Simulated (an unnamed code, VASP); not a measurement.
**Al2O3: VASP beside the unnamed code**

```
Al O
1.0
     2.88432    0.00000    0.00000
    -1.44216    2.49790    0.00000
     0.00000    0.00000    9.33675
Al O
2 3
Direct
  0.00000 0.00000 0.85001
  0.00000 0.00000 0.14999
  0.33333 0.66667 0.77768
  0.66667 0.33333 0.00000
  0.33333 0.66667 0.22232
```

Alike in both runs: task relaxation of cell and atoms; functional BLYP; dispersion D4; k mesh 11 × 11 × 3; occupations fermi-dirac, width 0.05 eV; no spin polarisation.

```csv
,VASP,unnamed code
version,VASP 6.6.1,unnamed code
potentials or method,"VASP PAW PBE potentials, release 64 (Al, O)",unnamed-code PAW
plane-wave cutoff (eV),800,420
valence electrons in the cell,24,24
```

VASP gave:

```
gap on the k mesh at the Fermi level, each at its own relaxed structure (eV)  : 4.64
relaxed volume (Å³/atom)                                                      : 10.12
relaxed length of the cell vector where the two differ most in proportion (Å) : 2.873
```

Problem. Estimate the unnamed code's values.

Solution. gap on the k mesh at the Fermi level, each at its own relaxed structure (eV): 4.70; relaxed volume (Å³/atom): 10.07; relaxed length of the cell vector where the two differ most in proportion (Å): 2.868.

VASP's potentials were made for PBE, not for BLYP.

Noted on VASP's run: the volume moved by over 15 %. Noted on the unnamed code's run: the volume moved by over 15 %; odd divisions of the mesh miss points on the zone boundary, where band edges often lie, so the gap on the mesh can be too wide; the plane-wave basis is chosen anew once the cell has moved, so the energies of steps on either side of that aren't comparable.

Cost of the runs:

|  | VASP | unnamed code |
| --- | --- | --- |
| wall time | not given | 43 s |
| run on | 4 cores (one MPI rank each) | 2 threads |
| processor | AMD EPYC 7R43 (Zen 3) | Arm Neoverse V2 |
| launch command | `mpirun -np 4 vasp_std > vasp.out` | `dft run input.yaml --threads 2 --pin off --max-ram 5632MiB --backend cpu --events-out ev --progress --plain --runs-dir out` |

Each run was timed once on a host shared with other jobs, which can slow it. The unnamed code's time covers its whole relaxation, of 19 steps. The unnamed code was a development build. These times show the scale of the cost.
